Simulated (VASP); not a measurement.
Crystal: AlGa5N6.

```
Ga Al N
1.0
     3.21815    0.00000    0.00000
    -1.60908    2.78700    0.00000
     0.00000    0.00000   15.47673
Ga Al N
5 1 6
Direct
  0.33333 0.66667 0.33308
  0.33333 0.66667 0.66641
  0.66667 0.33333 0.49974
  0.33333 0.66667 0.99974
  0.66667 0.33333 0.83308
  0.66667 0.33333 0.16641
  0.33333 0.66667 0.12692
  0.66667 0.33333 0.29359
  0.33333 0.66667 0.46026
  0.66667 0.33333 0.62692
  0.33333 0.66667 0.79359
  0.66667 0.33333 0.96026
```

```yaml
Program: VASP 6.6.1
Task: relaxation of cell and atoms
Functional: PBE
Potentials_or_basis: VASP PAW PBE potentials, release 64 (Ga_d, Al, N)
Cutoff: 600 eV
k_mesh: 12 × 12 × 2
Occupations: gaussian, width 0.02 eV
Spin: no spin polarisation
```

At the start: pressure 0.0 GPa; volume 11.57 Å³/atom.

Problem. Where does the relaxation end?

Solution. Over 13 steps the energy falls by 7.0 meV/atom; space group P3m1 (No. 156, to 0.1 Å) before and after.

The path:
| step | energy change (eV) | largest force (eV/Å) | pressure (GPa) | volume (Å³) |
| --- | --- | --- | --- | --- |
| 1 | 0.0000 | 1.0442 | 0.05 | 138.81 |
| 2 | -0.0604 | 0.5281 | -0.07 | 138.88 |
| 3 | -0.0608 | 0.5496 | -0.08 | 138.88 |
| 4 | -0.0755 | 0.2568 | 0.03 | 138.78 |
| 5 | -0.0756 | 0.2636 | 0.02 | 138.78 |
| 6 | -0.0802 | 0.1491 | -0.01 | 138.78 |
| 7 | -0.0807 | 0.1931 | -0.01 | 138.79 |
| 8 | -0.0834 | 0.1104 | 0.01 | 138.78 |
| 9 | -0.0836 | 0.1261 | 0.01 | 138.77 |
| 10 | -0.0845 | 0.0294 | -0.01 | 138.79 |
| 11 | -0.0846 | 0.0154 | -0.01 | 138.79 |
| 12 | -0.0846 | 0.0118 | 0.01 | 138.78 |
| 13 | -0.0846 | 0.0075 | 0.00 | 138.78 |

Final structure:
```cif
data_structure
_symmetry_space_group_name_H-M 'P 1'
_symmetry_Int_Tables_number 1
_cell_length_a 3.2020
_cell_length_b 3.2020
_cell_length_c 15.6297
_cell_angle_alpha 90.000
_cell_angle_beta 90.000
_cell_angle_gamma 120.000
_cell_volume 138.78
loop_
_atom_site_label
_atom_site_type_symbol
_atom_site_fract_x
_atom_site_fract_y
_atom_site_fract_z
_atom_site_occupancy
Ga1 Ga 0.33333 0.66667 0.33110 1
Ga2 Ga 0.33333 0.66667 0.66713 1
Ga3 Ga 0.66667 0.33333 0.49906 1
Ga4 Ga 0.33333 0.66667 0.00345 1
Ga5 Ga 0.66667 0.33333 0.83519 1
Al1 Al 0.66667 0.33333 0.16684 1
N1 N 0.33333 0.66667 0.13026 1
N2 N 0.66667 0.33333 0.28876 1
N3 N 0.33333 0.66667 0.45748 1
N4 N 0.66667 0.33333 0.62550 1
N5 N 0.33333 0.66667 0.79360 1
N6 N 0.66667 0.33333 0.96163 1
```

The PBE cell relaxation behind this (12 atoms in its input) took 58 min of wall time on one MPI rank of virtual AMD Turin. Launch command: `mpirun -np 1 vasp_std > vasp.out`. The host was shared with other jobs, which can slow a run.
